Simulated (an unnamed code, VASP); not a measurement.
Tl3Sb2Mo in VASP and in the unnamed code

Contents of INCAR:

```
SYSTEM = Tl3Sb2Mo
PREC = Accurate
ENCUT = 600
EDIFF = 1E-7
ISMEAR = 0
SIGMA = 0.1
LREAL = .False.
LASPH = .True.
NELM = 80
ALGO = Fast
ISIF = 3
LWAVE = .False.
LCHARG = .False.
GGA = PE
IBRION = 2
NSW = 90
EDIFFG = -0.04
```

Contents of KPOINTS:

```
Automatic mesh
0
Gamma
  4 4 2
  0 0 0
```

Contents of POSCAR:

```
Tl3Sb2Mo
1.0
    4.4686207100      0.0000000000      0.0000000000
    0.0000000000      4.4686207100      0.0000000000
    0.0000000000      0.0000000000      9.6683018600
Tl Sb Mo
3 2 1
Direct
    0.0000000000      0.0000000000      0.6627739200
    0.0000000000      0.0000000000      0.3372260800
    0.0000000000      0.0000000000      0.0000000000
    0.5000000000      0.5000000000      0.8627628100
    0.5000000000      0.5000000000      0.1372371900
    0.5000000000      0.5000000000      0.5000000000
```

Input for the unnamed code:

```yaml
crystal:
  lattice:
    - [4.46862071, 0.0, 0.0]
    - [0.0, 4.46862071, 0.0]
    - [0.0, 0.0, 9.66830186]
  atoms:
    - { symbol: Tl, position: [0.0, 0.0, 0.66277392] }
    - { symbol: Tl, position: [0.0, 0.0, 0.33722608] }
    - { symbol: Tl, position: [0.0, 0.0, 0.0] }
    - { symbol: Sb, position: [0.5, 0.5, 0.86276281] }
    - { symbol: Sb, position: [0.5, 0.5, 0.13723719] }
    - { symbol: Mo, position: [0.5, 0.5, 0.5] }
basis:
  ecutwfc: 420
kpoints:
  mp_grid: { grid: [4, 4, 2] }
hamiltonian:
  xc: pbe
scf:
  occupations: { method: gaussian, width: 0.1 }
  lower_state_search: "off"
output:
  forces: true
  stress: true
  eigenvalues: true
relax:
  adjacent_minimum: "off"
  f_tol: 0.04
  max_steps: 70
  cell: { stress_tol: 0.4 }
```

Alike in both runs: task relaxation of cell and atoms; functional PBE; k mesh 4 × 4 × 2; occupations gaussian, width 0.1 eV; no spin polarisation.

```csv
,VASP,unnamed code
version,VASP 6.6.1,unnamed code
potentials or method,"VASP PAW PBE potentials, release 64 (Tl_d, Sb, Mo_sv), cutoff 600 eV","scalar-relativistic, plane waves, PAW"
valence electrons in the cell,63,83
```

|  | VASP | unnamed code | unnamed code less VASP |
| --- | --- | --- | --- |
| gap on the k mesh at the Fermi level, each at its own relaxed structure (eV) | none | none | - |
| relaxed volume (Å³/atom) | 26.03 | 26.31 | +0.285 |
| relaxed cell length with the largest relative difference (Å) | 3.862 | 3.879 | +0.0176 |

A gap of «none» marks a metal or a gap that the smearing closes. VASP's potentials hold 63 valence electrons a cell and the unnamed code's 83, so a difference there can come from the potentials and not from the codes.

Spin-orbit coupling is off throughout. Noted on VASP's run: the volume moved by over 15 %.

Wall times: PBE cell relaxation in the unnamed code, 59 s on one thread of Arm Neoverse V2. The times give a sense of scale, and aren't a controlled comparison. The hosts were shared, so the times are rough. The unnamed code was a development build.
